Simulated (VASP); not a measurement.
Write the native input for VASP 6.6.1 that does the following.

```yaml
Task: single point
Functional: PBEsol
Potentials_or_basis: VASP PAW PBE potentials, release 64 (Ni, O)
Cutoff: 600 eV
k_mesh: 10 × 10 × 10
Occupations: gaussian, width 0.05 eV
Spin: non-collinear spin, typed start, spin-orbit coupling
Starting_moments: "[[1.344, 1.344, 0.0], [0.0, 0.0, 0.0]] μB"
Hubbard_terms: Ni d U = 7.2 eV
Dipole_correction: no
Further_INCAR_settings: ALGO = Normal; EDIFF = 1e-06; NBANDS = 28
```

The structure of NiO lies in POSCAR:

```
NiO
1.0
    0.0000000000      2.0913095126      2.0913095126
    2.0913095126      0.0000000000      2.0913095126
    2.0913095126      2.0913095126      0.0000000000
Ni O
1 1
Direct
    0.0000000000      0.0000000000      0.0000000000
    0.5000000000      0.5000000000      0.5000000000
```

These files were run (other wordings do the same):

INCAR

```
PREC     = Accurate       # precision mode
ENCUT    = 600            # plane-wave cutoff, eV
EDIFF    = 1E-6           # SCF threshold, eV
ISMEAR   = 0              # smearing method
SIGMA    = 0.05           # smearing width, eV
LREAL    = False          # projectors in reciprocal space
LASPH    = True           # aspherical terms in the spheres
NELM     = 200            # most SCF steps
ALGO     = Normal         # electronic algorithm
ISIF     = 2              # what is computed and relaxed
LWAVE    = False          # write WAVECAR
LCHARG   = False          # write CHGCAR
MAGMOM   = 1.344 1.344 0 0 0 0 # initial moments
LORBIT   = 11             # projections on sites
LSORBIT  = True           # spin-orbit coupling
GGA_COMPAT= False        
LORBMOM  = True         
LMAXMIX  = 4              # l up to which the mixer works
LDAU     = True           # DFT+U
LDAUTYPE = 2            
LDAUL    = 2 -1           # shell
LDAUU    = 7.2 0          # U, eV
LDAUJ    = 0 0          
LDAUPRINT= 1            
GGA      = PS             # functional
NBANDS   = 28             # bands
```

KPOINTS

```
Automatic mesh
0
Gamma
  10 10 10
```

Potentials or basis: VASP PAW PBE potentials, release 64 (Ni, O).

Launch:

```bash
$ cat potpaw_PBE.64/Ni/POTCAR potpaw_PBE.64/O/POTCAR > POTCAR
$ mpirun -np 1 vasp_ncl > vasp.out
```

It gave:

- Pressure: -9.7 GPa
- Net moment: 1.99 μB per cell
- Valence electrons inside the program's atomic spheres: Ni 9.02; O 5.00

Caveat: the cell stands under tension; the PAW data sets were made with another functional, which shifts forces and pressure a little; a cell with one magnetic atom can't hold antiferromagnetic order, which such compounds often take.

Run time: 8.5 min on 1 thread of Intel Xeon 8259CL, with other jobs on the host, peak memory 0.39 GiB.
